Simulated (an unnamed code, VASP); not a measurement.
**LiCl in VASP and in the unnamed code**

```
Li Cl
1.0
     3.89374    0.00000    0.00000
    -1.94687    3.37208    0.00000
     0.00000    0.00000    6.22588
Li Cl
2 2
Cartesian
  1.9469 1.1240 5.4668
  0.0000 2.2481 2.3539
  1.9469 1.1240 3.0938
  0.0000 2.2481 6.2067
```

Alike in both runs: task single point; functional PBE0; k mesh 6 × 6 × 4; no spin polarisation.

```csv
,VASP,unnamed code
version,VASP 6.6.1,unnamed code
potentials or method,"VASP PAW PBE potentials, release 64 (Li_sv, Cl)","plane waves, PAW"
plane-wave cutoff (eV),520,420
occupations,"gaussian, width 0.01 eV",fixed
valence electrons in the cell,20,20
```

```csv
,VASP,unnamed code,unnamed code less VASP
gap on the k mesh at the Fermi level (eV),8.08,8.08,-0.003
```

The unnamed code's warnings: stress exchange threshold loose, stress scf threshold loose.

Noted on VASP's run: the cutoff is under 1.25 times that of the potentials, so the pressure is a little rough.

Cost of the runs:

|  | VASP | unnamed code |
| --- | --- | --- |
| wall time | not given | 81 s |
| run on | 4 cores (one MPI rank each) | 2 threads |
| processor | Intel Xeon Platinum 8259CL (Skylake/Cascade Lake) | Arm Neoverse V1 |
| launch command | `mpirun -np 4 vasp_std > vasp.out` | `dft run input.yaml --threads 2 --pin off --max-ram 2211MiB --backend cpu --events-out ev --progress --plain --runs-dir out` |

Each run was timed once on a host shared with other jobs, which can slow it. A run may also have computed things that aren't shown. The unnamed code was a development build.
